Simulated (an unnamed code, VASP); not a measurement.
# One calculation of AlN, two programs

INCAR

```
SYSTEM = AlN
PREC = Accurate
ENCUT = 520
EDIFF = 1E-6
ISMEAR = 0
SIGMA = 0.05
LREAL = .FALSE.
LASPH = .TRUE.
NELM = 80
ALGO = Normal
ISIF = 2
LWAVE = .FALSE.
LCHARG = .FALSE.
GGA = PE
NBANDS = 26
```

The input KPOINTS:

```
regular mesh
0
G
  8 8 8
  0 0 0
```

POSCAR

```
AlN
1.0
   -3.1302395627      0.0000000000      0.0000000000
    0.0000000000      5.4217339625      0.0000000000
    1.5651197814     -2.7108669813     -5.0179796546
Al N
4 4
Direct
    0.9703838482      0.3324689746      0.9982712825
    0.4703838482      0.8324689746      0.9982712825
    0.2778874343      0.9158023079      0.4982712825
    0.7778874343      0.4158023079      0.4982712825
    0.8338036843      0.1416976921      0.6167287175
    0.3338036843      0.6416976921      0.6167287175
    0.0329250332      0.7250310254      0.1167287175
    0.5329250332      0.2250310254      0.1167287175
```

Input for the unnamed code:

```yaml
crystal:
  lattice:
    - [-3.1302395627, 0.0, 0.0]
    - [0.0, 5.4217339625, 0.0]
    - [1.5651197814, -2.7108669813, -5.0179796546]
  atoms:
    - { symbol: Al, position: [0.9703838482, 0.3324689746, 0.9982712825] }
    - { symbol: Al, position: [0.4703838482, 0.8324689746, 0.9982712825] }
    - { symbol: Al, position: [0.2778874343, 0.9158023079, 0.4982712825] }
    - { symbol: Al, position: [0.7778874343, 0.4158023079, 0.4982712825] }
    - { symbol: "N", position: [0.8338036843, 0.1416976921, 0.6167287175] }
    - { symbol: "N", position: [0.3338036843, 0.6416976921, 0.6167287175] }
    - { symbol: "N", position: [0.0329250332, 0.7250310254, 0.1167287175] }
    - { symbol: "N", position: [0.5329250332, 0.2250310254, 0.1167287175] }
basis:
  ecutwfc: 420
kpoints:
  mp_grid: { grid: [8, 8, 8] }
hamiltonian:
  xc: pbe
scf:
  occupations: { method: gaussian, width: 0.05 }
output:
  forces: true
  stress: true
  eigenvalues: true
```

Change from the starting cell: mode 4 (236.4 1/cm) frozen in, largest displacement +0.090 Å.

Alike in both runs: task single point; functional PBE; k mesh 8 × 8 × 8; occupations gaussian, width 0.05 eV; no spin polarisation.

|  | VASP | unnamed code |
| --- | --- | --- |
| version | VASP 6.6.1 | unnamed code |
| potentials or method | VASP PAW PBE potentials, release 64 (Al, N) | scalar-relativistic, plane waves, PAW |
| plane-wave cutoff (eV) | 520 | 420 |
| valence electrons in the cell | 32 | 32 |

The unnamed code gave:

```
gap on the k mesh at the Fermi level (eV)                     : 3.94
least direct gap on the mesh (eV)                             : 3.94
pressure (GPa)                                                : -0.2
traceless stress, the component that is largest in VASP (GPa) : -0.51
rms of the force components (eV/Å)                            : 0.226
```

Q: Estimate VASP's values.

A: gap on the k mesh at the Fermi level (eV): 3.95; least direct gap on the mesh (eV): 3.95; pressure (GPa): -0.5; traceless stress, the component that is largest in VASP (GPa): -0.53; rms of the force components (eV/Å): 0.227.

Atom by atom the forces differ by 0.001 eV/Å (rms over components). With one functional, cell and mesh, what is left measures potentials, basis and numerics.

Time and hardware:

|  | unnamed code | VASP |
| --- | --- | --- |
| wall time | 10 s | not given |
| run on | 2 threads | 1 core |
| processor | AMD EPYC 7R43 (Zen 3) | Intel Xeon Platinum 8175M (Skylake/Cascade Lake) |
| launch command | `dft run input.yaml --threads 2 --pin off --max-ram 5120MiB --backend cpu --events-out ev --progress --plain --runs-dir out` | `mpirun -np 1 vasp_std > vasp.out` |

Each run was timed once on a shared host, so it is rough. A run may also have computed things that aren't shown. The unnamed code was a development build.
